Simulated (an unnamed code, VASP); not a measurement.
## SrScH6: VASP beside the unnamed code

Contents of INCAR:

```
PREC = Accurate
ENCUT = 600
EDIFF = 1E-6
ISMEAR = 0
SIGMA = 0.1
LREAL = F
LASPH = T
NELM = 100
ALGO = Normal
ISIF = 3
LWAVE = F
LCHARG = F
GGA = PE
IBRION = 2
NSW = 90
EDIFFG = -0.04
```

The input KPOINTS:

```
regular mesh
0
Gamma
  4 4 4
```

The input POSCAR:

```
SrScH6
1.0
    4.3430163700      0.0000000000      0.0000000000
    0.0000000000      4.3430163700      0.0000000000
    0.0000000000      0.0000000000      4.3430163700
Sr Sc H
1 1 6
Direct
    0.0000000000      0.0000000000      0.0000000000
    0.5000000000      0.5000000000      0.5000000000
    0.0000000000      0.5000000000      0.7517597100
    0.5000000000      0.2482402900      0.0000000000
    0.7517597100      0.0000000000      0.5000000000
    0.0000000000      0.5000000000      0.2482402900
    0.5000000000      0.7517597100      0.0000000000
    0.2482402900      0.0000000000      0.5000000000
```

Input for the unnamed code:

```yaml
crystal:
  lattice:
    - [4.34301637, 0.0, 0.0]
    - [0.0, 4.34301637, 0.0]
    - [0.0, 0.0, 4.34301637]
  atoms:
    - { symbol: Sr, position: [0.0, 0.0, 0.0] }
    - { symbol: Sc, position: [0.5, 0.5, 0.5] }
    - { symbol: H, position: [0.0, 0.5, 0.75175971] }
    - { symbol: H, position: [0.5, 0.24824029, 0.0] }
    - { symbol: H, position: [0.75175971, 0.0, 0.5] }
    - { symbol: H, position: [0.0, 0.5, 0.24824029] }
    - { symbol: H, position: [0.5, 0.75175971, 0.0] }
    - { symbol: H, position: [0.24824029, 0.0, 0.5] }
basis:
  ecutwfc: 420
kpoints:
  mp_grid: { grid: [4, 4, 4] }
hamiltonian:
  xc: pbe
scf:
  occupations: { method: gaussian, width: 0.1 }
  lower_state_search: "off"
output:
  forces: true
  stress: true
  eigenvalues: true
relax:
  adjacent_minimum: "off"
  f_tol: 0.04
  max_steps: 70
  cell: { stress_tol: 0.4 }
```

Change from the starting cell: species swapped into the AlSiMo6 type (Pm-3, No. 200).

Alike in both runs: task relaxation of cell and atoms; functional PBE; k mesh 4 × 4 × 4; occupations gaussian, width 0.1 eV; no spin polarisation.

|  | VASP | unnamed code |
| --- | --- | --- |
| version | VASP 6.6.1 | unnamed code |
| potentials or method | VASP PAW PBE potentials, release 64 (Sr_sv, Sc_sv, H) | scalar-relativistic, plane waves, PAW |
| plane-wave cutoff (eV) | 600 | 420 |
| valence electrons in the cell | 27 | 27 |

VASP gave:

```
gap on the k mesh at the Fermi level, each at its own relaxed structure (eV)  : none
relaxed volume (Å³/atom)                                                      : 9.00
relaxed length of the cell vector where the two differ most in proportion (Å) : 4.160
```

**Question.** Estimate the unnamed code's values.

**Answer.** gap on the k mesh at the Fermi level, each at its own relaxed structure (eV): none; relaxed volume (Å³/atom): 8.97; relaxed length of the cell vector where the two differ most in proportion (Å): 4.156.

A gap of «none» marks a metal or a gap that the smearing closes.

The k mesh is coarse, so the values compare programs but aren't converged.

Run times:

- unnamed code: 8.9 s of wall time on 1 thread of an Arm Neoverse V1, started by `dft run input.yaml --threads 1 --pin off --max-ram 2048MiB --backend cpu --events-out ev --progress --plain --runs-dir out`.

Each time is that of a single run on a shared host, so it is rough. The unnamed code's time covers its whole relaxation, of 5 steps. The unnamed code was a development build. These times show the scale of the cost.
